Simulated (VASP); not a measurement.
A run of VASP 6.6.1:

INCAR

```
ALGO = Normal
EDIFF = 1E-6
ENCUT = 500
GGA = PS
GGA_COMPAT = False
ISIF = 2
ISMEAR = -1
LASPH = True
LCHARG = False
LREAL = False
LWAVE = False
NBANDS = 19
NELM = 120
PREC = Accurate
SIGMA = 0.05
```

File KPOINTS:

```
k-points
0
Gamma
  13 13 13
```

Contents of POSCAR:

```
HfGe
1.0
    3.3077596608      0.0000000000      0.0000000000
    0.0000000000      3.3077596608      0.0000000000
    0.0000000000      0.0000000000      3.3077596608
Hf Ge
1 1
Direct
    0.0000000000      0.0000000000      0.0000000000
    0.5000000000      0.5000000000      0.5000000000
```

Potentials or basis: VASP PAW PBE potentials, release 64 (Hf_pv, Ge_d).

Launch:

```console
$ cat potpaw_PBE.64/Hf_pv/POTCAR potpaw_PBE.64/Ge_d/POTCAR > POTCAR
$ mpirun -np 1 vasp_std > vasp.out
```

Hardware: 1 thread of Intel Xeon 8259CL (shared host).

Problem. How long does it take, and how much memory?

Solution. Run time: 20 s on 1 thread of Intel Xeon 8259CL, with other jobs on the host, peak memory 0.18 GiB. Counts: scf iterations 12, k points 84.
